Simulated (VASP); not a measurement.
# TiZn14Se16 (a cell with a defect) in VASP: single point with PBE

Aim: the single point of TiZn14Se16 (a cell with a defect) with PBE.

Everything below comes from runs of VASP 6.6.1. Logs are shortened: lines on timing, memory, paths and dates and some standing lists are left out, and cuts for length are marked.

### 1 The cell of the first run

The cell holds a defect, 31 atoms: a = 9.812 Å, b = 9.812 Å, c = 9.812 Å, α = 109.47°, β = 109.47°, γ = 109.47°.

### 2 Single point, PBE

INCAR reads:

```
SYSTEM = TiZn14Se16
ALGO = Normal
EDIFF = 1E-6
ENCUT = 400
GGA = PE
GGA_COMPAT = .False.
ISIF = 2
ISMEAR = -1
LASPH = .True.
LCHARG = .False.
LREAL = Auto
LWAVE = .False.
NBANDS = 159
NELM = 120
PREC = Accurate
SIGMA = 0.01
```

KPOINTS reads:

```
k-points
0
Gamma
  1 1 1
  0 0 0
```

POSCAR reads:

```
TiZn14Se16
1.0
   -5.6648850000      5.6648850000     -5.6648850000
    5.6648850000      5.6648850000      5.6648850000
    5.6648850000     -5.6648850000     -5.6648850000
Ti Zn Se
1 14 16
Direct
   -0.0031632593      0.0000669034     -0.0030418093
   -0.0003129808      0.2469187812      0.7478299206
    0.0147774403      0.5023427660      0.5060765576
    0.0147989765      0.7473555068      0.2513693570
    0.2466868259      0.0007573852      0.7431827831
    0.2597481679      0.2730355515      0.5101273018
    0.2513014827      0.7473022842      0.0148600545
    0.4879424737     -0.0093785664      0.4880583631
    0.5100161786      0.2729745617      0.2598067745
    0.5060348974      0.5023659792      0.0147517558
    0.4788989538      0.7390387448      0.7400683332
    0.7431164092      0.0008057533      0.2469231944
    0.7476152649      0.2468844469     -0.0002740568
    0.7518493315      0.4959804127      0.7518906386
    0.7399483838      0.7390041457      0.4789551774
    0.0015671986      0.0012596019      0.2457833654
    0.0026192941      0.2436519011      0.0027825808
    0.0031812649      0.5013885542      0.7542686215
   -0.0010547434      0.7492940280      0.4988986537
    0.2456690648      0.0012604845      0.0016841472
    0.2526337251      0.2537250977      0.7515980466
    0.2491378907      0.5007420274      0.4787923321
    0.2515124314      0.7295976000      0.2516030776
    0.4981431221     -0.0003115685      0.7493397483
    0.5001198612      0.2515381160      0.5001972679
    0.4787804165      0.5006850095      0.2490996728
    0.4988992716      0.7493703756     -0.0008902211
    0.7492649012     -0.0003039779      0.4983484219
    0.7515073122      0.2537146826      0.2527168689
    0.7542210477      0.5014122970      0.0032319279
    0.7504713688      0.7528198719      0.7505200900
```

Potentials or basis: VASP PAW PBE potentials, release 64 (Ti_sv, Zn, Se).

Launch:

```sh
$ cat potpaw_PBE.64/Ti_sv/POTCAR potpaw_PBE.64/Zn/POTCAR potpaw_PBE.64/Se/POTCAR > POTCAR
$ mpirun -np 1 vasp_gam > vasp.out
```

OUTCAR:

```text
SYSTEM = TiZn14Se16
   EDIFF = 1E-6
   ENCUT = 400
   GGA = PE
   ISIF = 2
   ISMEAR = -1
   LASPH = .True.
   LREAL = Auto
   NELM = 120
   PREC = Accurate

 ion  position               nearest neighbor table
   1  0.997  0.000  0.997-  17 2.35  31 2.42  16 2.42  20 2.42
   2  1.000  0.247  0.748-  28 2.44  21 2.45  18 2.46  17 2.50
   3  0.015  0.502  0.506-  22 2.41  18 2.48  19 2.50  29 2.51
   4  0.015  0.747  0.251-  23 2.39  30 2.47  19 2.48  16 2.56
   5  0.247  0.001  0.743-  19 2.43  21 2.44  24 2.45  20 2.54
   6  0.260  0.273  0.510-  22 2.39  21 2.46  25 2.47  16 2.60
[... 8 lines left out ...]
  15  0.740  0.739  0.479-  26 2.40  19 2.45  28 2.47  31 2.59
  16  0.002  0.001  0.246-   1 2.42  12 2.54   4 2.56   6 2.60
  17  0.003  0.244  0.003-   1 2.35  13 2.50   2 2.50
  18  0.003  0.501  0.754-  14 2.44   2 2.46   7 2.47   3 2.48
  19  0.999  0.749  0.499-   5 2.43  15 2.45   4 2.48   3 2.50
  20  0.246  0.001  0.002-   1 2.42   5 2.54   7 2.56   9 2.60
  21  0.253  0.254  0.752-   5 2.44   2 2.45   6 2.46  10 2.51
  22  0.249  0.501  0.479-   6 2.39  11 2.40   3 2.41
  23  0.252  0.730  0.252-   4 2.39   7 2.39   8 2.41
  24  0.498  1.000  0.749-  13 2.44   5 2.45  11 2.47   8 2.50
  25  0.500  0.252  0.500-  14 2.45   9 2.47   6 2.47   8 2.48
  26  0.479  0.501  0.249-   9 2.39  15 2.40  10 2.41
  27  0.499  0.749  0.999-  12 2.43  11 2.45   7 2.48  10 2.50
  28  0.749  1.000  0.498-   2 2.44  12 2.45  15 2.47   8 2.50
  29  0.752  0.254  0.253-  12 2.44  13 2.45   9 2.46   3 2.51
  30  0.754  0.501  0.003-  14 2.44  13 2.46   4 2.47  10 2.48
  31  0.750  0.753  0.751-   1 2.42  14 2.53  15 2.59  11 2.59

  LATTYP: Found a body centered cubic cell.
 ALAT       =    11.3297700000

  Lattice vectors:

 A1 = (  -5.6648850000,   5.6648850000,  -5.6648850000)
 A2 = (   5.6648850000,   5.6648850000,   5.6648850000)
 A3 = (   5.6648850000,  -5.6648850000,  -5.6648850000)

Analysis of symmetry for initial positions (statically):
=====================================================================
 Subroutine PRICEL returns:
 Original cell was already a primitive cell.

 Routine SETGRP: Setting up the symmetry group for a
 body centered cubic supercell.

 Subroutine GETGRP returns: Found  1 space group operations
 (whereof  1 operations were pure point group operations)
 out of a pool of 48 trial point group operations.

The static configuration has the point symmetry C_1 .

Analysis of symmetry for dynamics (positions and initial velocities):
=====================================================================
 Subroutine PRICEL returns:
 Original cell was already a primitive cell.

 Routine SETGRP: Setting up the symmetry group for a
 body centered cubic supercell.

 Subroutine GETGRP returns: Found  1 space group operations
 (whereof  1 operations were pure point group operations)
 out of a pool of 48 trial point group operations.

The dynamic configuration has the point symmetry C_1 .

 Subroutine INISYM returns: Found  1 space group operations
 (whereof  1 operations are pure point group operations),
 and found     1 'primitive' translations

----------------------------------------------------------------------------------------

                                     Primitive cell

  volume of cell :     727.1655

  direct lattice vectors                    reciprocal lattice vectors
    -5.664885000  5.664885000 -5.664885000     0.000000000  0.088263045 -0.088263045
     5.664885000  5.664885000  5.664885000     0.088263045  0.088263045  0.000000000
     5.664885000 -5.664885000 -5.664885000     0.088263045  0.000000000 -0.088263045

  length of vectors
     9.811868639  9.811868639  9.811868639     0.124822795  0.124822795  0.124822795

  position of ions in fractional coordinates (direct lattice)
     0.996836741  0.000066903  0.996958191
     0.999687019  0.246918781  0.747829921
     0.014777440  0.502342766  0.506076558
     0.014798977  0.747355507  0.251369357
     0.246686826  0.000757385  0.743182783
     0.259748168  0.273035552  0.510127302
[... 23 lines left out ...]
     0.754221048  0.501412297  0.003231928
     0.750471369  0.752819872  0.750520090

  ion indices of the primitive-cell ions
   primitive index   ion index
                 1           1
                 2           2
                 3           3
                 4           4
                 5           5
                 6           6
[... 23 lines left out ...]
                30          30
                31          31

----------------------------------------------------------------------------------------

 KPOINTS: k-points

Automatic generation of k-mesh.
 Grid dimensions read from file:
 generate k-points for:    1    1    1

 Generating k-lattice:

  Cartesian coordinates                     Fractional coordinates (reciprocal lattice)
     0.000000000  0.088263045 -0.088263045     1.000000000  0.000000000  0.000000000
     0.088263045  0.088263045  0.000000000     0.000000000  1.000000000  0.000000000
     0.088263045  0.000000000 -0.088263045     0.000000000  0.000000000  1.000000000

  Length of vectors
     0.124822795  0.124822795  0.124822795

  Shift w.r.t. Gamma in fractional coordinates (k-lattice)
     0.000000000  0.000000000  0.000000000

 Subroutine IBZKPT returns following result:
 ===========================================

 Found      1 irreducible k-points:

 Following reciprocal coordinates:
            Coordinates               Weight
  0.000000  0.000000  0.000000      1.000000
   k-points           NKPTS =      1   k-points in BZ     NKDIM =      1   number of bands    NBANDS=    159
   number of dos      NEDOS =    301   number of ions     NIONS =     31
   total plane-waves  NPLWV = 262144
   dimension x,y,z NGX =    64 NGY =   64 NGZ =   64
   dimension x,y,z NGXF=   128 NGYF=  128 NGZF=  128
   ions per type =               1  14  16
   NGX,Y,Z   is equivalent  to a cutoff of  10.84, 10.84, 10.84 a.u.
   NGXF,Y,Z  is equivalent  to a cutoff of  21.69, 21.69, 21.69 a.u.
 SYSTEM =  TiZn14Se16
   PREC   = accura    normal or accurate (medium, high low for compatibility)
   ISTART =      0    job   : 0-new  1-cont  2-samecut
   ICHARG =      2    charge: 1-file 2-atom 10-const
   ISPIN  =      1    spin polarized calculation?
   LNONCOLLINEAR =      F non collinear calculations
   LSORBIT =      F    spin-orbit coupling
   LASPH  =      T    aspherical Exc in radial PAW
   ENCUT  =  400.0 eV  29.40 Ry    5.42 a.u.  16.00 16.00 16.00*2*pi/ulx,y,z
   NELM   =    120;   NELMIN=  2; NELMDL= -5     # of ELM steps
   EDIFF  = 0.1E-05   stopping-criterion for ELM
   LREAL  =      T    real-space projection
   EDIFFG = 0.1E-04   stopping-criterion for IOM
   NSW    =      0    number of steps for IOM
   IBRION =     -1    ionic relax: 0-MD 1-quasi-New 2-CG
   NFREE  =      0    steps in history (QN), initial steepest desc. (CG)
   ISIF   =      2    stress and relaxation
   ISYM   =      2    0-nonsym 1-usesym 2-fastsym
   POTIM  = 0.5000    time-step for ionic-motion
   TEBEG  =    0.0;   TEEND  =   0.0 temperature during run
   PSTRESS=    0.0 pullay stress
   NELECT =     276.0000    total number of electrons
   NUPDOWN=      -1.0000    fix difference up-down
   EMIN   =  10.00;   EMAX   =-10.00  energy-range for DOS
   EFERMI =   0.00;   METHOD = LEGACY
   ISMEAR =    -1;   SIGMA  =   0.01  broadening in eV -4-tet -1-fermi 0-gaus
   EFERMI_NEDOS =   21; number of points for ismear=-14 and -15
   IALGO  =     38    algorithm
   IMIX   =      4    mixing-type and parameters
     AMIX     =   0.40;   BMIX     =  1.00
     AMIX_MAG =   1.60;   BMIX_MAG =  1.00
  volume/ion in A,a.u.               =      23.46       158.30
  Fermi-wavevector in a.u.,A,eV,Ry     =   1.185314  2.239919 19.115769  1.404969
  Thomas-Fermi vector in A             =   2.321510
   LORBIT       =      0    0 simple, 1 ext, 2 COOP (PROOUT), +10 PAW based schemes
   GGA     = PE    functional components
   LHFCALC =     F    Hartree Fock is set to
   AEXX    =    0.0000 exact exchange contribution
   IVDW    =     0    specifies the selected vdW correction
   LEPSILON=     F    determine dielectric tensor
   LRPA    =     F    only Hartree local field effects (RPA)
 non-spin polarized calculation
  energy-cutoff  :      400.00
  volume of cell :      727.17
 maximum number of plane-waves:      6558
 NGX is ok and might be reduce to    64
   NGX = 31   NGY = 31   NGZ = 31

 number of electron     275.9999944 magnetization

 Free energy of the ion-electron system (eV)
  ---------------------------------------------------
  ext. energy  EPLUGINS =         0.00000000
  ---------------------------------------------------
  free energy    TOTEN  =       -99.60626086 eV

  energy without entropy =      -99.60626086  energy(sigma->0) =      -99.60626086

 E-fermi :   2.1656     XC(G=0):  -9.2056

 val. band max:        1.7361474946   @ k =   0.0000   0.0000   0.0000
 cond. band min:       2.8770314308   @ k =   0.0000   0.0000   0.0000
 fundamental gap:      1.1408839362
 Fermi energy:         2.1656447932

 k-point     1 :       0.0000    0.0000    0.0000
  band No.  band energies     occupation
      1     -55.4708      2.00000
      2     -31.8008      2.00000
      3     -31.7544      2.00000
      4     -31.7170      2.00000
      5     -11.5282      2.00000
      6     -10.9227      2.00000
[... 142 lines left out ...]
    149       5.2645      0.00000
    150       5.3595      0.00000
 [bands above 150 left out]

------------------------ aborting loop because EDIFF is reached ----------------------------------------

  FORCE on cell =-STRESS in cart. coord.  units (eV):
  Direction    XX          YY          ZZ          XY          YZ          ZX
  --------------------------------------------------------------------------------------
  -------------------------------------------------------------------------------------
  Total        7.8560207      7.8475452      7.6706225     -0.2115354      0.0586348      0.0633330
  in kB       17.3093164     17.2906421     16.9008251     -0.4660798      0.1291911      0.1395428
  external PRESSURE =      17.1669279 kB  Pullay stress =       0.0000000 kB

 VOLUME and BASIS-vectors are now :
 -----------------------------------------------------------------------------
  energy-cutoff  :      400.00
  volume of cell :      727.17
      direct lattice vectors                 reciprocal lattice vectors
    -5.664885000  5.664885000 -5.664885000     0.000000000  0.088263045 -0.088263045
     5.664885000  5.664885000  5.664885000     0.088263045  0.088263045  0.000000000
     5.664885000 -5.664885000 -5.664885000     0.088263045  0.000000000 -0.088263045

 POSITION                                       TOTAL-FORCE (eV/Angst)
 -----------------------------------------------------------------------------------
      0.00107     -0.00031    -11.29424        -0.000727      0.000830     -0.015155
     -0.02798      2.82551     -8.50072         0.004953      0.001100     -0.003604
      5.62887      0.06256     -0.10486         0.000619     -0.004022     -0.001146
      5.57383      2.89354      2.72587         0.007964     -0.001876      0.008239
      2.81688     -2.80830     -5.60321        -0.000109     -0.000460     -0.001455
      2.96508      0.12835     -2.81454        -0.000309     -0.006330      0.003482
[... 23 lines left out ...]
     -1.41382      7.09471     -1.45044        -0.000340      0.003423     -0.005485
      4.26491      4.26436     -4.23831        -0.003132     -0.004328      0.001984
 -----------------------------------------------------------------------------------
    total drift:                                0.019973      0.008083      0.042390

  FREE ENERGIE OF THE ION-ELECTRON SYSTEM (eV)
  ---------------------------------------------------
  free  energy   TOTEN  =       -99.6062608622 eV

  energy  without entropy=      -99.6062608622  energy(sigma->0) =      -99.60626086
```

Run time: 5 min. Hardware: 1 thread of Intel Xeon 8481C, shared host; peak memory 0.55 GiB.

What came out:

- Free energy: -99.6063 eV
- Pressure: 1.7 GPa
- Largest force: 0.044 eV/Å
- Band gap on the k mesh: 1.14 eV

Forces in eV/Å, atoms in the order of the input:
```
Ti  -0.001  0.001 -0.015
Zn   0.005  0.001 -0.004
Zn   0.001 -0.004 -0.001
Zn   0.008 -0.002  0.008
Zn   0.000  0.000 -0.001
Zn   0.000 -0.006  0.003
Zn  -0.001  0.008  0.008
Zn   0.004  0.005 -0.011
Zn  -0.007  0.001  0.003
Zn  -0.003  0.000 -0.002
Zn  -0.001  0.004 -0.007
Zn  -0.001  0.001 -0.001
Zn   0.001  0.005 -0.004
Zn   0.002  0.002 -0.001
Zn   0.003 -0.001 -0.007
Se  -0.003  0.005 -0.003
Se   0.010  0.012 -0.016
Se   0.003 -0.001 -0.002
Se  -0.006  0.000  0.006
Se   0.005 -0.007 -0.002
Se  -0.002  0.006 -0.005
Se  -0.026  0.023  0.020
Se  -0.014 -0.013 -0.016
Se  -0.003  0.002  0.011
Se  -0.005 -0.005  0.003
Se   0.026 -0.027  0.022
Se  -0.002 -0.009  0.008
Se   0.003 -0.002  0.013
Se   0.006  0.001 -0.005
Se   0.000  0.003 -0.005
Se  -0.003 -0.004  0.002
```

Caveat: the k points lie up to 0.78 Å⁻¹ apart.
